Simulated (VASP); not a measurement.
Here is a VASP 6.6.1 calculation.

INCAR

```
PREC     = Accurate       # precision mode
ENCUT    = 520            # plane-wave cutoff, eV
EDIFF    = 1E-6           # SCF threshold, eV
ISMEAR   = 0              # smearing method
SIGMA    = 0.05           # smearing width, eV
LREAL    = F              # projectors in reciprocal space
LASPH    = T              # aspherical terms in the spheres
NELM     = 100            # most SCF steps
ALGO     = Normal         # electronic algorithm
ISIF     = 2              # what is computed and relaxed
LWAVE    = F              # write WAVECAR
LCHARG   = T              # write CHGCAR
GGA      = PE             # functional
LELF     = T              # ELF
LVHAR    = T            
NBANDS   = 46             # bands
```

The input KPOINTS:

```
regular mesh
0
Gamma
  6 6 6
```

File POSCAR:

```
ZnS
1.0
    5.4093000000      0.0000000000      0.0000000000
    0.0000000000     -5.4093000000      0.0000000000
    0.0000000000      0.0000000000     -5.4093000000
Zn S
4 4
Direct
    0.0000000000      0.5000000000      0.5000000000
    0.5000000000      0.0000000000      0.5000000000
    0.5000000000      0.5000000000      0.0000000000
    0.0000000000      0.0000000000      0.0000000000
    0.7500000000      0.7869733607      0.7500000000
    0.2500000000      0.2500000000      0.7500000000
    0.2500000000      0.7500000000      0.2500000000
    0.7500000000      0.2500000000      0.2500000000
```

Potentials or basis: VASP PAW PBE potentials, release 64 (Zn, S).

The run is started by

```sh
$ cat potpaw_PBE.64/Zn/POTCAR potpaw_PBE.64/S/POTCAR > POTCAR
$ mpirun -np 1 vasp_std > vasp.out
```

Question: What does it give for the pressure?

Answer: 1.9 GPa.

Question: What does it give for the largest force?

Answer: 1.786 eV/Å.

Question: What does it give for the band gap on the k mesh?

Answer: 2.04 eV.

Stress tensor (GPa, compression positive):
```
 2.07  0.00 -1.19
 0.00  1.59  0.00
-1.19  0.00  2.07
```

Caveat: the cell differs from its parent crystal (atom 5 (S) moved -0.200 Å along Cartesian [0 1 0]); forces of over 1 eV/Å act on the atoms, so gaps and moduli don't describe the material at rest.

The PBE single point behind this (8 atoms in its input) took 5.5 min (wall time) on one MPI rank of Intel Xeon Platinum 8488C (Sapphire Rapids). The host was shared with other jobs.
